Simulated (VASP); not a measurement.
A run of VASP 6.6.1 is set up as follows.

File INCAR:

```
PREC = Accurate ; ENCUT = 520
EDIFF = 1E-6 ; ISMEAR = -1
SIGMA = 0.05 ; LREAL = False
LASPH = True ; NELM = 150
ALGO = Normal ; ISIF = 2
LWAVE = False ; LCHARG = False
ISPIN = 2 ; MAGMOM = 4 0
LORBIT = 11 ; LMAXMIX = 4
GGA = PE ; IVDW = 12
NBANDS = 20
```

KPOINTS

```
regular mesh
0
Gamma
  9 9 9
```

The input POSCAR:

```
MnS
1.0
    0.0000000000      2.5100834076      2.5100834076
    2.5100834076      0.0000000000      2.5100834076
    2.5100834076      2.5100834076      0.0000000000
Mn S
1 1
Direct
    0.0000000000      0.0000000000      0.0000000000
    0.5000000000      0.5000000000      0.5000000000
```

Potentials or basis: VASP PAW PBE potentials, release 64 (Mn_pv, S).

Command:

```bash
$ cat potpaw_PBE.64/Mn_pv/POTCAR potpaw_PBE.64/S/POTCAR > POTCAR
$ mpirun -np 1 vasp_std > vasp.out
```

Problem. What does it give for the site moments?

Solution. Mn +3.99; S +0.08 μB.

Problem. Estimate the net moment.

Solution. 4.35 μB per cell.

Caveat: a cell with one magnetic atom can't hold antiferromagnetic order, which such compounds often take.

Timing: the PBE+D3(BJ) single point behind this (2 atoms in its input) took 84 s on one MPI rank of virtual AMD Turin. The host was shared with other jobs.
